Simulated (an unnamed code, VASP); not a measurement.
CsCl in VASP and in the unnamed code

Contents of INCAR:

```
SYSTEM = CsCl
  PREC = Accurate
  ENCUT = 500
  EDIFF = 1E-6
  ISMEAR = 0
  SIGMA = 0.05
  LREAL = .FALSE.
  LASPH = .TRUE.
  NELM = 120
  ALGO = Normal
  ISIF = 2
  LWAVE = .FALSE.
  LCHARG = .FALSE.
  GGA = CA
  NBANDS = 15
  GGA_COMPAT = .FALSE.
```

The input KPOINTS:

```
Automatic mesh
0
G
  6 6 6
  0 0 0
```

File POSCAR:

```
CsCl
1.0
    0.0000000000      3.5100000000      3.5100000000
    3.5100000000      0.0000000000      3.5100000000
    3.5100000000      3.5100000000      0.0000000000
Cs Cl
1 1
Direct
    0.0000000000      0.0000000000      0.0000000000
    0.4917756372      0.4917756372      0.4917756372
```

Input for the unnamed code:

```yaml
crystal:
  lattice:
    - [0.0, 3.51, 3.51]
    - [3.51, 0.0, 3.51]
    - [3.51, 3.51, 0.0]
  atoms:
    - { symbol: Cs, position: [0.0, 0.0, 0.0] }
    - { symbol: Cl, position: [0.4917756372, 0.4917756372, 0.4917756372] }
basis:
  ecutwfc: 420
kpoints:
  mp_grid: { grid: [6, 6, 6] }
hamiltonian:
  xc: lda
scf:
  occupations: { method: gaussian, width: 0.05 }
output:
  forces: true
  stress: true
  eigenvalues: true
```

Change from the starting cell: all Cl atoms moved -0.100 Å, as atom 2 along Cartesian [1 1 1].

Alike in both runs: task single point; functional LDA; k mesh 6 × 6 × 6; occupations gaussian, width 0.05 eV; no spin polarisation.

|  | VASP | unnamed code |
| --- | --- | --- |
| version | VASP 6.6.1 | unnamed code |
| potentials or method | VASP PAW LDA potentials, release 64 (Cs_sv, Cl) | scalar-relativistic, plane waves, PAW |
| plane-wave cutoff (eV) | 500 | 420 |
| valence electrons in the cell | 16 | 16 |

VASP gave:

```
gap on the k mesh at the Fermi level (eV) : 4.48
least direct gap on the mesh (eV)         : 4.50
pressure (GPa)                            : -1.7
rms of the force components (eV/Å)        : 0.039
```

Which values does the unnamed code return?

gap on the k mesh at the Fermi level (eV): 4.47; least direct gap on the mesh (eV): 4.50; pressure (GPa): -1.7; rms of the force components (eV/Å): 0.038.

LDA's correlation is that of Perdew and Zunger in VASP and of Perdew and Wang (1992) in the unnamed code. Atom by atom the forces differ by 0.001 eV/Å (rms over components).

Neither program's run includes spin-orbit coupling.
